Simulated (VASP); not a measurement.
# PbSO in VASP: further runs

PbSO is run at these levels: PBE, r2SCAN; tasks: single point.

Everything below comes from runs of VASP 6.6.1. Logs are shortened: lines on timing, memory, paths and dates and some standing lists are left out, and cuts for length are marked.

## 1. The cell of the first run

The cell holds a slab with vacuum, 3 atoms: a = 3.480 Å, b = 3.480 Å, c = 29.781 Å, α = 90.00°, β = 90.00°, γ = 120.00°.

## 2. Single point, PBE

The input, INCAR:

```
PREC = Accurate
ENCUT = 520
EDIFF = 1E-6
ISMEAR = -1
SIGMA = 0.02
LREAL = F
LASPH = T
NELM = 80
ALGO = Normal
ISIF = 2
LWAVE = F
LCHARG = T
LDIPOL = T
IDIPOL = 3
DIPOL = 0.5 0.5 0.302
GGA = PE
LELF = T
LVHAR = T
LVACPOTAV = T
NBANDS = 20
```

The input, KPOINTS:

```
regular mesh
0
Gamma
  12 12 1
```

The input, POSCAR:

```
PbSO
1.0
    3.4797494247      0.0000000000      0.0000000000
   -1.7398747123      3.0135514006      0.0000000000
    0.0000000000      0.0000000000     29.7806836792
Pb O S
1 1 1
Direct
    0.3333333333      0.6666666667      0.3100114882
    0.6666666667      0.3333333333      0.3469553750
    0.6666666667      0.3333333333      0.2496610804
```

Potentials or basis: VASP PAW PBE potentials, release 64 (Pb_d, O, S).

Started as:

```bash
> cat potpaw_PBE.64/Pb_d/POTCAR potpaw_PBE.64/O/POTCAR potpaw_PBE.64/S/POTCAR > POTCAR
> mpirun -np 1 vasp_std > vasp.out
```

OUTCAR:

```text
PREC = Accurate
   ENCUT = 520
   EDIFF = 1E-6
   ISMEAR = -1
   LREAL = F
   LASPH = T
   NELM = 80
   ISIF = 2
   GGA = PE

 ion  position               nearest neighbor table
   1  0.333  0.667  0.310-   2 2.29   2 2.29   2 2.29   3 2.70   3 2.70   3 2.70
   2  0.667  0.333  0.347-   1 2.29   1 2.29   1 2.29
   3  0.667  0.333  0.250-   1 2.70   1 2.70   1 2.70

  LATTYP: Found a hexagonal cell.
 ALAT       =     3.4797494247
 C/A-ratio  =     8.5582839580

  Lattice vectors:

 A1 = (   3.4797494247,   0.0000000000,   0.0000000000)
 A2 = (  -1.7398747123,   3.0135514006,   0.0000000000)
 A3 = (   0.0000000000,   0.0000000000,  29.7806836792)

Analysis of symmetry for initial positions (statically):
=====================================================================
 Subroutine PRICEL returns:
 Original cell was already a primitive cell.

 Routine SETGRP: Setting up the symmetry group for a
 hexagonal supercell.

 Subroutine GETGRP returns: Found  6 space group operations
 (whereof  6 operations were pure point group operations)
 out of a pool of 24 trial point group operations.

The static configuration has the point symmetry C_3v.

Analysis of symmetry for dynamics (positions and initial velocities):
=====================================================================
 Subroutine PRICEL returns:
 Original cell was already a primitive cell.

 Routine SETGRP: Setting up the symmetry group for a
 hexagonal supercell.

 Subroutine GETGRP returns: Found  6 space group operations
 (whereof  6 operations were pure point group operations)
 out of a pool of 24 trial point group operations.

The dynamic configuration has the point symmetry C_3v.

 Subroutine INISYM returns: Found  6 space group operations
 (whereof  6 operations are pure point group operations),
 and found     1 'primitive' translations

----------------------------------------------------------------------------------------

                                     Primitive cell

  volume of cell :     312.2923

  direct lattice vectors                    reciprocal lattice vectors
     3.479749425  0.000000000  0.000000000     0.287377014  0.165917197  0.000000000
    -1.739874712  3.013551401  0.000000000     0.000000000  0.331834393  0.000000000
     0.000000000  0.000000000 29.780683679     0.000000000  0.000000000  0.033578813
[... 82 lines left out ...]
   EDIFFG = 0.1E-04   stopping-criterion for IOM
   NSW    =      0    number of steps for IOM
   IBRION =     -1    ionic relax: 0-MD 1-quasi-New 2-CG
   NFREE  =      0    steps in history (QN), initial steepest desc. (CG)
   ISIF   =      2    stress and relaxation
   ISYM   =      2    0-nonsym 1-usesym 2-fastsym
   POTIM  = 0.5000    time-step for ionic-motion
   TEBEG  =    0.0;   TEEND  =   0.0 temperature during run
   PSTRESS=    0.0 pullay stress
   NELECT =      26.0000    total number of electrons
   NUPDOWN=      -1.0000    fix difference up-down
   EMIN   =  10.00;   EMAX   =-10.00  energy-range for DOS
   EFERMI =   0.00;   METHOD = LEGACY
   ISMEAR =    -1;   SIGMA  =   0.02  broadening in eV -4-tet -1-fermi 0-gaus
   EFERMI_NEDOS =   21; number of points for ismear=-14 and -15
   IALGO  =     38    algorithm
   IMIX   =      4    mixing-type and parameters
     AMIX     =   0.40;   BMIX     =  1.00
     AMIX_MAG =   1.60;   BMIX_MAG =  1.00
  volume/ion in A,a.u.               =     104.10       702.48
  Fermi-wavevector in a.u.,A,eV,Ry     =   0.714846  1.350862  6.952633  0.511004
  Thomas-Fermi vector in A             =   1.802852
   LORBIT       =      0    0 simple, 1 ext, 2 COOP (PROOUT), +10 PAW based schemes
   GGA     = PE    functional components
   LHFCALC =     F    Hartree Fock is set to
   AEXX    =    0.0000 exact exchange contribution
   IVDW    =     0    specifies the selected vdW correction
   LEPSILON=     F    determine dielectric tensor
   LRPA    =     F    only Hartree local field effects (RPA)
 non-spin polarized calculation
  energy-cutoff  :      520.00
  volume of cell :      312.29
 maximum number of plane-waves:      8475
 NGX is ok and might be reduce to    28
   NGX = 13   NGY = 13   NGZ =111

 dipolmoment           0.000000      0.000000     -0.017934 electrons x Angstroem

 number of electron      26.0000006 magnetization

 dipolmoment           0.000000      0.000000      0.034913 electrons x Angstroem

 Free energy of the ion-electron system (eV)
  ---------------------------------------------------
  ext. energy  EPLUGINS =         0.00000000
  ---------------------------------------------------
  free energy    TOTEN  =       -12.62025997 eV

  energy without entropy =      -12.61922660  energy(sigma->0) =      -12.61974329

 E-fermi :  -4.3298     XC(G=0):  -2.1930

 val. band max:       -4.4523427999   @ k =   0.0833   0.0000   0.0000
 cond. band min:      -4.2853391810   @ k =   0.0833   0.0000   0.0000
 fundamental gap:      0.1670036189
 Fermi energy:        -4.3297636538

 k-point     1 :       0.0000    0.0000    0.0000
  band No.  band energies     occupation
      1     -22.6147      2.00000
      2     -21.2405      2.00000
      3     -21.2405      2.00000
      4     -20.9877      2.00000
      5     -20.9877      2.00000
      6     -20.9848      2.00000
[... 426 lines left out ...]
     19       5.1828      0.00000
     20       5.7106      0.00000

------------------------ aborting loop because EDIFF is reached ----------------------------------------

 vacuum level on the upper side and lower side of the slab       (xc-potential included)         0.082        -0.321

  FORCE on cell =-STRESS in cart. coord.  units (eV):
  Direction    XX          YY          ZZ          XY          YZ          ZX
  --------------------------------------------------------------------------------------
  -------------------------------------------------------------------------------------
  Total        1.0740157      1.0740157      0.9276596      0.0000000     -0.0000000      0.0000000
  in kB        5.5101061      5.5101061      4.7592443      0.0000000     -0.0000000      0.0000000
  external PRESSURE =       5.2598188 kB  Pullay stress =       0.0000000 kB

 VOLUME and BASIS-vectors are now :
 -----------------------------------------------------------------------------
  energy-cutoff  :      520.00
  volume of cell :      312.29
      direct lattice vectors                 reciprocal lattice vectors
     3.479749425  0.000000000  0.000000000     0.287377014  0.165917197  0.000000000
    -1.739874712  3.013551401  0.000000000     0.000000000  0.331834393  0.000000000
     0.000000000  0.000000000 29.780683679     0.000000000  0.000000000  0.033578813

 POSITION                                       TOTAL-FORCE (eV/Angst)
 -----------------------------------------------------------------------------------
     -0.00000      2.00903      9.23235        -0.000000     -0.000000     -0.080672
      1.73987      1.00452     10.33257        -0.000000      0.000000      0.385870
      1.73987      1.00452      7.43508         0.000000      0.000000     -0.305198
 -----------------------------------------------------------------------------------
    total drift:                               -0.000000      0.000000      0.000783

  FREE ENERGIE OF THE ION-ELECTRON SYSTEM (eV)
  ---------------------------------------------------
  free  energy   TOTEN  =       -12.6202599696 eV

  energy  without entropy=      -12.6192266045  energy(sigma->0) =      -12.61974329

 vacuum level on the upper side and lower side of the slab         2.402         1.799
```

OSZICAR:

```text
N       E                     dE             d eps       ncg     rms          rms(c)
DAV:   1     0.240106788344E+03    0.24011E+03   -0.10165E+04   848   0.968E+02
DAV:   2     0.186999572822E+02   -0.22141E+03   -0.21439E+03  1040   0.260E+02
DAV:   3    -0.135472281507E+02   -0.32247E+02   -0.31901E+02   972   0.114E+02
[... 15 lines left out ...]
DAV:  19    -0.126202522091E+02   -0.57069E-05   -0.13280E-07   896   0.231E-03    0.524E-04
DAV:  20    -0.126202558329E+02   -0.36238E-05   -0.68461E-08   804   0.151E-03    0.267E-04
DAV:  21    -0.126202585589E+02   -0.27260E-05   -0.41163E-08   808   0.876E-04    0.286E-04
DAV:  22    -0.126202596565E+02   -0.10976E-05   -0.15313E-08   772   0.768E-04    0.166E-04
DAV:  23    -0.126202599696E+02   -0.31311E-06   -0.25467E-09   684   0.309E-04
   1 F= -.12620260E+02 E0= -.12619743E+02  d E =-.103337E-02
```

stdout:

```text
POSCAR found type information on POSCAR PbO S
 POSCAR found :  3 types and       3 ions
 scaLAPACK will be used
 LDA part: xc-table for (Slater+PW92), standard interpolation
 POSCAR, INCAR and KPOINTS ok, starting setup
 FFT: planning ... GRIDC
 FFT: planning ... GRID_SOFT
 FFT: planning ... GRID
 WAVECAR not read
 entering main loop
```

It took 3.2 min on 1 thread of Intel Xeon Platinum 8375C at 2.90GHz (Ice Lake), shared host; peak memory 0.48 GiB.

Results:

```yaml
Free_energy: -12.6203 eV
Largest_force: 0.386 eV/Å
Band_gap_on_the_k_mesh: zero (band 13 reaches -4.21 eV, above the bottom of band 14 at -4.29 eV)
Work_function_of_the_upper_face: 6.73 eV
Work_function_of_the_lower_face: 6.13 eV
```

Forces on the atoms (eV/Å):
```
Pb   0.000  0.000 -0.081
O    0.000  0.000  0.386
S    0.000  0.000 -0.305
```

Levels at points of the mesh, in eV from the Fermi level:
```csv
k point,band 10,band 11,band 12,band 13,band 14,band 15,band 16,band 17
"(0.00, 0.00, 0.00)",-2.38,-1.54,-0.84,0.12,0.12,4.48,5.80,6.36
"(0.50, 0.00, 0.00)",-3.80,-3.26,-0.84,-0.68,0.35,3.08,5.64,7.09
```

Caveat: spin-orbit coupling is left out, which moves the levels of the heavy elements.

## 3. Single point, r2SCAN

POSCAR is that of step 2.

The input, INCAR.step1:

```
SYSTEM = PbSO
PREC = Accurate
ENCUT = 520
ISMEAR = -1
SIGMA = 0.02
LREAL = .False.
LASPH = .True.
NELM = 80
LDIPOL = .True.
IDIPOL = 3
DIPOL = 0.5 0.5 0.302
NBANDS = 20
GGA = PE
ALGO = Normal
EDIFF = 1E-4
LWAVE = .True.
LCHARG = .False.
```

The input, INCAR.step2:

```
SYSTEM = PbSO
PREC = Accurate
ENCUT = 520
EDIFF = 1E-6
ISMEAR = -1
SIGMA = 0.02
LREAL = .False.
LASPH = .True.
NELM = 80
ALGO = Normal
ISIF = 2
LWAVE = .False.
LCHARG = .False.
LDIPOL = .True.
IDIPOL = 3
DIPOL = 0.5 0.5 0.302
METAGGA = R2SCAN
LMIXTAU = .True.
NBANDS = 20
ISTART = 1
```

The input, KPOINTS:

```
regular mesh
0
Gamma
  12 12 1
  0 0 0
```

Potentials or basis: VASP PAW PBE potentials, release 64 (Pb_d, O, S).

Started as:

```bash
> cat potpaw_PBE.64/Pb_d/POTCAR potpaw_PBE.64/O/POTCAR potpaw_PBE.64/S/POTCAR > POTCAR
> cp INCAR.step1 INCAR
> mpirun -np 1 vasp_std > vasp.out
> cp INCAR.step2 INCAR
> mpirun -np 1 vasp_std > vasp.out
```

Run time: 12 min. Hardware: 1 thread of Intel Xeon Platinum 8375C at 2.90GHz (Ice Lake), shared host; peak memory 0.52 GiB.

Results (log left out):

* Free energy: -70.3713 eV
* Largest force: 0.072 eV/Å
* Band gap on the k mesh: zero (band 13 reaches -4.45 eV, above the bottom of band 14 at -4.53 eV)

Forces in eV/Å, atoms in the order of the input:
```
Pb   0.000  0.000 -0.063
O    0.000  0.000  0.072
S    0.000  0.000 -0.009
```

Levels at points of the mesh, in eV from the Fermi level:
| k point | band 10 | band 11 | band 12 | band 13 | band 14 | band 15 | band 16 | band 17 |
| --- | --- | --- | --- | --- | --- | --- | --- | --- |
| (0.00, 0.00, 0.00) | -2.51 | -1.71 | -0.75 | 0.11 | 0.11 | 5.04 | 6.37 | 6.74 |
| (0.50, 0.00, 0.00) | -3.93 | -3.41 | -0.95 | -0.72 | 0.48 | 3.42 | 6.14 | 7.58 |

Caveat: the PAW data sets were made with another functional, which shifts forces and pressure a little; spin-orbit coupling is left out, which moves the levels of the heavy elements.
